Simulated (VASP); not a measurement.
A run of VASP 6.6.1 is set up as follows.

INCAR

```
ALGO     = All            # electronic algorithm
EDIFF    = 1E-6           # SCF threshold, eV
ENCUT    = 550            # plane-wave cutoff, eV
GGA      = PE             # functional
GGA_COMPAT= F            
ISEARCH  = 1            
ISIF     = 2              # what is computed and relaxed
ISMEAR   = 0              # smearing method
KPAR     = 4            
LASPH    = T              # aspherical terms in the spheres
LCHARG   = F              # write CHGCAR
LREAL    = F              # projectors in reciprocal space
LWAVE    = F              # write WAVECAR
NBANDS   = 30             # bands
NELM     = 300            # most SCF steps
PREC     = Accurate       # precision mode
SIGMA    = 0.1            # smearing width, eV
```

File KPOINTS:

```
k-points
0
Gamma
  12 12 8
```

The input POSCAR:

```
TiAl3Ni2
1.0
    4.0650261650      0.0000000281      0.0000000000
   -2.0325131068      3.5204159119      0.0000000000
    0.0000000000      0.0000000000      5.2314618449
Ti Al Ni
1 3 2
Direct
    0.0000000000      0.0000000000      0.5000000000
    0.3333333333      0.6666666667      0.2523911067
    0.6666666667      0.3333333333      0.7476088933
    0.0000000000      0.0000000000      0.0000000000
    0.3333333333      0.6666666667      0.7570756910
    0.6666666667      0.3333333333      0.2429243090
```

Potentials or basis: VASP PAW PBE potentials, release 64 (Ti_sv, Al, Ni).

The run is started by

```console
$ cat potpaw_PBE.64/Ti_sv/POTCAR potpaw_PBE.64/Al/POTCAR potpaw_PBE.64/Ni/POTCAR > POTCAR
$ mpirun -np 4 vasp_std > vasp.out
```

**Question.** Predict the largest force.

**Answer.** 0.019 eV/Å.

**Question.** Predict the band gap on the k mesh.

**Answer.** Zero (an odd number of electrons rules out a gap without spin polarisation).

Forces on the atoms (eV/Å):
```
Ti   0.000  0.000  0.000
Al   0.000  0.000  0.019
Al   0.000  0.000 -0.019
Al   0.000  0.000  0.000
Ni   0.000  0.000  0.012
Ni   0.000  0.000 -0.012
```

 Spin polarisation is off, so any magnetic state and its effect on volume and gap are missing.

Run time: the PBE single point behind this (6 atoms in its input) took 1.7 min on 4 MPI ranks of Intel Xeon Platinum 8259CL (Skylake/Cascade Lake). The host was shared with other jobs.
